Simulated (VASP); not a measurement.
# Ga2SbN3 in VASP: notebook

The runs below take Ga2SbN3 through single point, relaxation of cell and atoms, with PBE.

All numbers are computed with VASP 6.6.1; they aren't measurements. Logs are shortened: lines on timing, memory, paths and dates and some standing lists are left out, and cuts for length are marked.

**1. The cell of the first run**

It takes space group P4/mmm (No. 123, tetragonal). The conventional cell has a = 4.147 Å, b = 4.147 Å, c = 5.153 Å, α = 90.00°, β = 90.00°, γ = 90.00°. Ga (site symmetry mmm) has 6 N at 2.58 to 3.31 Å and 4 Ga at 2.93 Å and 4 Sb at 3.31 Å within 3.4 Å. Within 2.7 Å of Sb (site symmetry 4/mmm) lie 4 N at 2.07 Å. Within 2.7 Å of N (site symmetry mmm) lie 2 Sb at 2.07 Å and 2 N at 2.07 Å and 2 Ga at 2.58 Å. Within 2.7 Å of N (site symmetry 4/mmm) lie 4 N at 2.07 Å.

The cell was generated, and may not be a known phase.

**2. Single point, PBE**

INCAR

```
PREC = Accurate
ENCUT = 600
EDIFF = 1E-6
ISMEAR = 0
SIGMA = 0.15
LREAL = False
LASPH = True
NELM = 120
ALGO = Normal
ISIF = 2
LWAVE = False
LCHARG = True
GGA = PE
LELF = True
LVHAR = True
NBANDS = 32
GGA_COMPAT = False
```

KPOINTS

```
regular mesh
0
Gamma
  3 3 3
```

POSCAR

```
Ga2SbN3
1.0
    4.1467706879      0.0000000000      0.0000000000
    0.0000000000      4.1467706879      0.0000000000
    0.0000000000      0.0000000000      5.1525556726
Ga Sb N
2 1 3
Direct
    0.0000000000      0.5000000000      0.5000000000
    0.5000000000      0.0000000000      0.5000000000
    0.5000000000      0.5000000000      0.0000000000
    0.0000000000      0.5000000000      0.0000000000
    0.5000000000      0.0000000000      0.0000000000
    0.0000000000      0.0000000000      0.0000000000
```

Potentials or basis: VASP PAW PBE potentials, release 64 (Ga_d, Sb, N).

Run with:

```sh
> cat potpaw_PBE.64/Ga_d/POTCAR potpaw_PBE.64/Sb/POTCAR potpaw_PBE.64/N/POTCAR > POTCAR
> mpirun -np 1 vasp_std > vasp.out
```

OUTCAR:

```text
PREC = Accurate
   ENCUT = 600
   EDIFF = 1E-6
   ISMEAR = 0
   LREAL = False
   LASPH = True
   NELM = 120
   ISIF = 2
   GGA = PE

 ion  position               nearest neighbor table
   1  0.000  0.500  0.500-   3 3.31   3 3.31   3 3.31   3 3.31
   2  0.500  0.000  0.500-   3 3.31   3 3.31   3 3.31   3 3.31
   3  0.500  0.500  0.000-   4 2.07   5 2.07   5 2.07   4 2.07   1 3.31   2 3.31   2 3.31   1 3.31
                             2 3.31   1 3.31   2 3.31   1 3.31
   4  0.000  0.500  0.000-   3 2.07   3 2.07
   5  0.500  0.000  0.000-   3 2.07   3 2.07
   6  0.000  0.000  0.000-

  LATTYP: Found a simple tetragonal cell.
 ALAT       =     4.1467706879
 C/A-ratio  =     1.2425465646

  Lattice vectors:

 A1 = (   4.1467706879,   0.0000000000,   0.0000000000)
 A2 = (   0.0000000000,   4.1467706879,   0.0000000000)
 A3 = (   0.0000000000,   0.0000000000,   5.1525556726)

Analysis of symmetry for initial positions (statically):
=====================================================================
 Subroutine PRICEL returns:
 Original cell was already a primitive cell.

 Routine SETGRP: Setting up the symmetry group for a
 simple tetragonal supercell.

 Subroutine GETGRP returns: Found 16 space group operations
 (whereof 16 operations were pure point group operations)
 out of a pool of 16 trial point group operations.

The static configuration has the point symmetry D_4h.

Analysis of symmetry for dynamics (positions and initial velocities):
=====================================================================
 Subroutine PRICEL returns:
 Original cell was already a primitive cell.

 Routine SETGRP: Setting up the symmetry group for a
 simple tetragonal supercell.

 Subroutine GETGRP returns: Found 16 space group operations
 (whereof 16 operations were pure point group operations)
 out of a pool of 16 trial point group operations.

The dynamic configuration has the point symmetry D_4h.

 Subroutine INISYM returns: Found 16 space group operations
 (whereof 16 operations are pure point group operations),
 and found     1 'primitive' translations

----------------------------------------------------------------------------------------

                                     Primitive cell

  volume of cell :      88.6018

[... 77 lines left out ...]
   EDIFF  = 0.1E-05   stopping-criterion for ELM
   LREAL  =      F    real-space projection
   EDIFFG = 0.1E-04   stopping-criterion for IOM
   NSW    =      0    number of steps for IOM
   IBRION =     -1    ionic relax: 0-MD 1-quasi-New 2-CG
   NFREE  =      0    steps in history (QN), initial steepest desc. (CG)
   ISIF   =      2    stress and relaxation
   ISYM   =      2    0-nonsym 1-usesym 2-fastsym
   POTIM  = 0.5000    time-step for ionic-motion
   TEBEG  =    0.0;   TEEND  =   0.0 temperature during run
   PSTRESS=    0.0 pullay stress
   NELECT =      46.0000    total number of electrons
   NUPDOWN=      -1.0000    fix difference up-down
   EMIN   =  10.00;   EMAX   =-10.00  energy-range for DOS
   EFERMI =   0.00;   METHOD = LEGACY
   ISMEAR =     0;   SIGMA  =   0.15  broadening in eV -4-tet -1-fermi 0-gaus
   EFERMI_NEDOS =   21; number of points for ismear=-14 and -15
   IALGO  =     38    algorithm
   IMIX   =      4    mixing-type and parameters
     AMIX     =   0.40;   BMIX     =  1.00
     AMIX_MAG =   1.60;   BMIX_MAG =  1.00
  volume/ion in A,a.u.               =      14.77        99.65
  Fermi-wavevector in a.u.,A,eV,Ry     =   1.315770  2.486444 23.555083  1.731250
  Thomas-Fermi vector in A             =   2.445929
   LORBIT       =      0    0 simple, 1 ext, 2 COOP (PROOUT), +10 PAW based schemes
   GGA     = PE    functional components
   LHFCALC =     F    Hartree Fock is set to
   AEXX    =    0.0000 exact exchange contribution
   IVDW    =     0    specifies the selected vdW correction
   LEPSILON=     F    determine dielectric tensor
   LRPA    =     F    only Hartree local field effects (RPA)
 non-spin polarized calculation
 Gauss-broadening in eV      SIGMA  =   0.15
  energy-cutoff  :      600.00
  volume of cell :       88.60
 maximum number of plane-waves:      2977
 NGX is ok and might be reduce to    36

 number of electron      45.9999984 magnetization

 Free energy of the ion-electron system (eV)
  ---------------------------------------------------
  ext. energy  EPLUGINS =         0.00000000
  ---------------------------------------------------
  free energy    TOTEN  =       -26.26153771 eV

  energy without entropy =      -26.22517399  energy(sigma->0) =      -26.24335585

 E-fermi :   6.3919     XC(G=0): -10.8900

 val. band max:        6.3643901587   @ k =   0.0000   0.0000   0.3333
 cond. band min:       6.4835893385   @ k =   0.3333   0.0000   0.0000
 fundamental gap:      0.1191991798
 Fermi energy:         6.3918965915

 k-point     1 :       0.0000    0.0000    0.0000
  band No.  band energies     occupation
      1     -11.7280      2.00000
      2      -8.8931      2.00000
      3      -8.8118      2.00000
      4      -8.7597      2.00000
      5      -8.7553      2.00000
      6      -8.7379      2.00000
[... 199 lines left out ...]
     31      12.9592      0.00000
     32      12.9895      0.00000

------------------------ aborting loop because EDIFF is reached ----------------------------------------

  FORCE on cell =-STRESS in cart. coord.  units (eV):
  Direction    XX          YY          ZZ          XY          YZ          ZX
  --------------------------------------------------------------------------------------
  -------------------------------------------------------------------------------------
  Total       -0.0171586     -0.0171586     -0.3258633      0.0000000      0.0000000      0.0000000
  in kB       -0.3102768     -0.3102768     -5.8925498      0.0000000      0.0000000      0.0000000
  external PRESSURE =      -2.1710344 kB  Pullay stress =       0.0000000 kB

 VOLUME and BASIS-vectors are now :
 -----------------------------------------------------------------------------
  energy-cutoff  :      600.00
  volume of cell :       88.60
      direct lattice vectors                 reciprocal lattice vectors
     4.146770688  0.000000000  0.000000000     0.241151507  0.000000000  0.000000000
     0.000000000  4.146770688  0.000000000     0.000000000  0.241151507  0.000000000
     0.000000000  0.000000000  5.152555673     0.000000000  0.000000000  0.194078446

 POSITION                                       TOTAL-FORCE (eV/Angst)
 -----------------------------------------------------------------------------------
      0.00000      2.07339      2.57628         0.000000      0.000000      0.000000
      2.07339      0.00000      2.57628         0.000000      0.000000      0.000000
      2.07339      2.07339      0.00000         0.000000      0.000000      0.000000
      0.00000      2.07339      0.00000         0.000000      0.000000      0.000000
      2.07339      0.00000      0.00000         0.000000      0.000000      0.000000
      0.00000      0.00000      0.00000         0.000000      0.000000      0.000000
 -----------------------------------------------------------------------------------
    total drift:                                0.000000     -0.000000      0.000000

  FREE ENERGIE OF THE ION-ELECTRON SYSTEM (eV)
  ---------------------------------------------------
  free  energy   TOTEN  =       -26.2615377095 eV

  energy  without entropy=      -26.2251739882  energy(sigma->0) =      -26.24335585
```

OSZICAR:

```text
N       E                     dE             d eps       ncg     rms          rms(c)
DAV:   1     0.420433432313E+03    0.42043E+03   -0.22792E+04   416   0.232E+03
DAV:   2     0.382211168632E+02   -0.38221E+03   -0.35875E+03   408   0.567E+02
DAV:   3    -0.251606651031E+02   -0.63382E+02   -0.59192E+02   480   0.157E+02
DAV:   4    -0.289666061094E+02   -0.38059E+01   -0.36898E+01   496   0.407E+01
DAV:   5    -0.291245923624E+02   -0.15799E+00   -0.15766E+00   448   0.734E+00    0.117E+01
DAV:   6    -0.268026561056E+02    0.23219E+01   -0.11794E+01   576   0.234E+01    0.708E+00
DAV:   7    -0.263512969828E+02    0.45136E+00   -0.17502E+00   496   0.114E+01    0.344E+00
DAV:   8    -0.262795916804E+02    0.71705E-01   -0.33138E-01   464   0.417E+00    0.172E+00
DAV:   9    -0.262629304012E+02    0.16661E-01   -0.84601E-02   504   0.177E+00    0.487E-01
DAV:  10    -0.262612946620E+02    0.16357E-02   -0.16380E-02   448   0.101E+00    0.155E-01
DAV:  11    -0.262614840006E+02   -0.18934E-03   -0.18302E-03   472   0.290E-01    0.776E-02
DAV:  12    -0.262615368513E+02   -0.52851E-04   -0.30922E-04   448   0.115E-01    0.162E-02
DAV:  13    -0.262615384164E+02   -0.15651E-05   -0.31767E-05   512   0.416E-02    0.575E-03
DAV:  14    -0.262615377095E+02    0.70691E-06   -0.38309E-06   448   0.142E-02
   1 F= -.26261538E+02 E0= -.26243356E+02  d E =-.363637E-01
```

It took 23 s on 1 thread of Intel Xeon (Emerald Rapids), shared host; peak memory 0.23 GiB.

What came out:

```yaml
Free_energy: -26.2615 eV
Pressure: -0.2 GPa
Band_gap_on_the_k_mesh: zero (bands 23 and 24 overlap by 0.44 eV)
```

Caveat: the k points lie up to 0.51 Å⁻¹ apart; semilocal functionals underestimate gaps, and a narrow one can read as zero; spin-orbit coupling is left out, which moves the levels of the heavy elements.

**3. Relaxation of cell and atoms, PBE**

This run uses another cell than the first one, of 18.72 Å³/atom.

INCAR

```
  PREC = Accurate
  ENCUT = 600
  EDIFF = 1E-7
  ISMEAR = 0
  SIGMA = 0.15
  LREAL = False
  LASPH = True
  NELM = 120
  ALGO = Normal
  ISIF = 3
  LWAVE = False
  LCHARG = False
  GGA = PE
  IBRION = 2
  NSW = 36
  EDIFFG = -0.08
  GGA_COMPAT = False
  NELMIN = 4
```

KPOINTS is that of step 2.

Edit POSCAR of step 2 so:

```diff
@@ -2,5 +2,5 @@
 1.0
-    4.1467706879      0.0000000000      0.0000000000
-    0.0000000000      4.1467706879      0.0000000000
-    0.0000000000      0.0000000000      5.1525556726
+    4.7297567600      0.0000000000      0.0000000000
+    0.0000000000      4.7297567600      0.0000000000
+    0.0000000000      0.0000000000      5.0197781700
 Ga Sb N
```

Potentials or basis: VASP PAW PBE potentials, release 64 (Ga_d, Sb, N).

Run with:

```sh
> cat potpaw_PBE.64/Ga_d/POTCAR potpaw_PBE.64/Sb/POTCAR potpaw_PBE.64/N/POTCAR > POTCAR
> mpirun -np 1 vasp_std > vasp.out
```

OUTCAR:

```text
PREC = Accurate
   ENCUT = 600
   EDIFF = 1E-7
   ISMEAR = 0
   LREAL = False
   LASPH = True
   NELM = 120
   ISIF = 3
   GGA = PE
   IBRION = 2
   NSW = 36
   EDIFFG = -0.08
   NELMIN = 4

 ion  position               nearest neighbor table
   1  0.000  0.500  0.500-
   2  0.500  0.000  0.500-
   3  0.500  0.500  0.000-   4 2.36   5 2.36   5 2.36   4 2.36
   4  0.000  0.500  0.000-   3 2.36   3 2.36
   5  0.500  0.000  0.000-   3 2.36   3 2.36
   6  0.000  0.000  0.000-

  LATTYP: Found a simple tetragonal cell.
 ALAT       =     4.7297567600
 C/A-ratio  =     1.0613184620

  Lattice vectors:

 A1 = (   4.7297567600,   0.0000000000,   0.0000000000)
 A2 = (   0.0000000000,   4.7297567600,   0.0000000000)
 A3 = (   0.0000000000,   0.0000000000,   5.0197781700)

Analysis of symmetry for initial positions (statically):
=====================================================================
 Subroutine PRICEL returns:
 Original cell was already a primitive cell.

 Routine SETGRP: Setting up the symmetry group for a
 simple tetragonal supercell.

 Subroutine GETGRP returns: Found 16 space group operations
 (whereof 16 operations were pure point group operations)
 out of a pool of 16 trial point group operations.

The static configuration has the point symmetry D_4h.

Analysis of symmetry for dynamics (positions and initial velocities):
=====================================================================
 Subroutine PRICEL returns:
 Original cell was already a primitive cell.

 Routine SETGRP: Setting up the symmetry group for a
 simple tetragonal supercell.

 Subroutine GETGRP returns: Found 16 space group operations
 (whereof 16 operations were pure point group operations)
 out of a pool of 16 trial point group operations.

The dynamic configuration has the point symmetry D_4h.

 Subroutine INISYM returns: Found 16 space group operations
 (whereof 16 operations are pure point group operations),
 and found     1 'primitive' translations

----------------------------------------------------------------------------------------

                                     Primitive cell

  volume of cell :     112.2954
[... 83 lines left out ...]
   NFREE  =      1    steps in history (QN), initial steepest desc. (CG)
   ISIF   =      3    stress and relaxation
   ISYM   =      2    0-nonsym 1-usesym 2-fastsym
   POTIM  = 0.5000    time-step for ionic-motion
   TEBEG  =    0.0;   TEEND  =   0.0 temperature during run
   PSTRESS=    0.0 pullay stress
   NELECT =      46.0000    total number of electrons
   NUPDOWN=      -1.0000    fix difference up-down
   EMIN   =  10.00;   EMAX   =-10.00  energy-range for DOS
   EFERMI =   0.00;   METHOD = LEGACY
   ISMEAR =     0;   SIGMA  =   0.15  broadening in eV -4-tet -1-fermi 0-gaus
   EFERMI_NEDOS =   21; number of points for ismear=-14 and -15
   IALGO  =     38    algorithm
   IMIX   =      4    mixing-type and parameters
     AMIX     =   0.40;   BMIX     =  1.00
     AMIX_MAG =   1.60;   BMIX_MAG =  1.00
  volume/ion in A,a.u.               =      18.72       126.30
  Fermi-wavevector in a.u.,A,eV,Ry     =   1.215832  2.297588 20.112761  1.478246
  Thomas-Fermi vector in A             =   2.351206
   LORBIT       =      0    0 simple, 1 ext, 2 COOP (PROOUT), +10 PAW based schemes
   GGA     = PE    functional components
   LHFCALC =     F    Hartree Fock is set to
   AEXX    =    0.0000 exact exchange contribution
   IVDW    =     0    specifies the selected vdW correction
   LEPSILON=     F    determine dielectric tensor
   LRPA    =     F    only Hartree local field effects (RPA)
 conjugate gradient relaxation of ions
 non-spin polarized calculation
 Gauss-broadening in eV      SIGMA  =   0.15
  energy-cutoff  :      600.00
  volume of cell :      112.30
 maximum number of plane-waves:      3769
 NGX is ok and might be reduce to    40

--------------------------------------- Ionic step        1  -------------------------------------------

 number of electron      46.0000010 magnetization

 Free energy of the ion-electron system (eV)
  ---------------------------------------------------
  ext. energy  EPLUGINS =         0.00000000
  ---------------------------------------------------
  free energy    TOTEN  =       -24.58866753 eV

  energy without entropy =      -24.51698590  energy(sigma->0) =      -24.55282672

 E-fermi :   3.5035     XC(G=0):  -9.7864

 val. band max:        3.5014321315   @ k =   0.3333   0.3333   0.3333
 cond. band min:       3.6150747927   @ k =   0.3333   0.3333   0.0000
 fundamental gap:      0.1136426612
 Fermi energy:         3.5034587510

 k-point     1 :       0.0000    0.0000    0.0000
  band No.  band energies     occupation
      1     -11.5243      2.00000
      2     -11.1728      2.00000
      3     -11.1382      2.00000
      4     -11.0861      2.00000
      5     -11.0690      2.00000
      6     -11.0520      2.00000
[... 408 lines left out ...]
--------------------------------------- Ionic step        7  -------------------------------------------

 number of electron      45.9999995 magnetization

 Free energy of the ion-electron system (eV)
  ---------------------------------------------------
  ext. energy  EPLUGINS =         0.00000000
  ---------------------------------------------------
  free energy    TOTEN  =       -26.28223492 eV

  energy without entropy =      -26.24502478  energy(sigma->0) =      -26.26362985

 E-fermi :   6.3124     XC(G=0): -10.8612

 val. band max:        6.2979689056   @ k =   0.0000   0.0000   0.3333
 cond. band min:       6.3893862457   @ k =   0.3333   0.0000   0.0000
 fundamental gap:      0.0914173401
 Fermi energy:         6.3123697722

 k-point     1 :       0.0000    0.0000    0.0000
  band No.  band energies     occupation
      1     -11.7157      2.00000
      2      -8.9623      2.00000
      3      -8.8819      2.00000
      4      -8.8265      2.00000
      5      -8.8228      2.00000
      6      -8.8077      2.00000
[... 202 lines left out ...]
  FREE ENERGIE OF THE ION-ELECTRON SYSTEM (eV)
  ---------------------------------------------------
  free  energy   TOTEN  =       -26.2822349163 eV

  energy  without entropy=      -26.2450247818  energy(sigma->0) =      -26.26362985

 reached required accuracy - stopping structural energy minimisation
```

OSZICAR:

```text
N       E                     dE             d eps       ncg     rms          rms(c)
DAV:   1     0.412611862657E+03    0.41261E+03   -0.23180E+04   327   0.247E+03
DAV:   2     0.353396640825E+02   -0.37727E+03   -0.37142E+03   364   0.566E+02
DAV:   3    -0.228570593218E+02   -0.58197E+02   -0.55120E+02   429   0.164E+02
[... 89 lines left out ...]
DAV:   7    -0.262822706539E+02    0.39275E-03   -0.60062E-04   455   0.275E-01    0.385E-02
DAV:   8    -0.262822343386E+02    0.36315E-04   -0.10358E-04   442   0.991E-02    0.929E-03
DAV:   9    -0.262822348463E+02   -0.50771E-06   -0.16271E-05   399   0.438E-02    0.261E-03
DAV:  10    -0.262822348419E+02    0.44247E-08   -0.17254E-06   437   0.155E-02    0.106E-03
DAV:  11    -0.262822349163E+02   -0.74476E-07   -0.34920E-07   300   0.416E-03
   7 F= -.26282235E+02 E0= -.26263630E+02  d E =-.258274E-01
```

CONTCAR:

```text
Ga2SbN3
   1.00000000000000
     4.1582149982913101    0.0000000000000000    0.0000000000000000
     0.0000000000000000    4.1582149982913101   -0.0000000000000000
     0.0000000000000000   -0.0000000000000000    5.1549882222984218
  Ga              Sb              N
     2     1     3
Direct
     0.0000000000000000    0.5000000000000000    0.5000000000000000
     0.5000000000000000    0.0000000000000000    0.5000000000000000
     0.5000000000000000    0.5000000000000000    1.0000000000000000
     0.0000000000000000    0.5000000000000000    1.0000000000000000
     0.5000000000000000    1.0000000000000000    1.0000000000000000
     0.0000000000000000    1.0000000000000000    1.0000000000000000

  0.00000000E+00  0.00000000E+00  0.00000000E+00
  0.00000000E+00  0.00000000E+00  0.00000000E+00
  0.00000000E+00  0.00000000E+00  0.00000000E+00
  0.00000000E+00  0.00000000E+00  0.00000000E+00
  0.00000000E+00  0.00000000E+00  0.00000000E+00
  0.00000000E+00  0.00000000E+00  0.00000000E+00
```

Wall time 3.7 min (1 thread of Intel Xeon 8481C, shared host); peak memory 0.26 GiB.

What came out:

- Free energy: -26.2822 eV
- Relaxed volume: 14.86 Å³/atom
- Relaxed cell: a = 4.158 Å, b = 4.158 Å, c = 5.155 Å, α = 90.00°, β = 90.00°, γ = 90.00°
- Space group after relaxing (to 0.1 Å): P4/mmm (No. 123)
- Energy gained by relaxing: 282.3 meV/atom
- Ionic steps: 7
- Pressure after relaxing: -0.7 GPa
- Band gap on the k mesh: zero (bands 23 and 24 overlap by 0.41 eV)

Stress tensor (GPa, compression positive):
```
-0.66  0.00  0.00
 0.00 -0.66  0.00
 0.00  0.00 -0.81
```

Step by step:
```tsv
step	energy change (eV)	largest force (eV/Å)	pressure (GPa)	volume (Å³)
1	0.0000	0.0000	-11.97	112.30
2	-1.4102	0.0000	-3.66	91.01
3	-1.5004	0.0000	0.40	86.60
4	-1.5043	0.0000	1.48	85.56
5	-1.6428	0.0000	2.08	85.37
6	-1.6677	0.0000	3.01	85.14
7	-1.6936	0.0000	-0.71	89.13
```

Final structure:
```
Ga Sb N
1.0
     4.15822    0.00000    0.00000
     0.00000    4.15822    0.00000
     0.00000    0.00000    5.15499
Ga Sb N
2 1 3
Cartesian
  0.0000 2.0791 2.5775
  2.0791 0.0000 2.5775
  2.0791 2.0791 5.1550
  0.0000 2.0791 5.1550
  2.0791 4.1582 5.1550
  0.0000 4.1582 5.1550
```

Caveat: the k points lie up to 0.50 Å⁻¹ apart in the final cell; the volume moved by over 15 % at a fixed basis, so the end points are rough; semilocal functionals underestimate gaps, and a narrow one can read as zero; spin-orbit coupling is left out, which moves the levels of the heavy elements.

[end of part 1 of 2]

The gap in the log of VASP goes by the Fermi energy; the results here count the filled bands.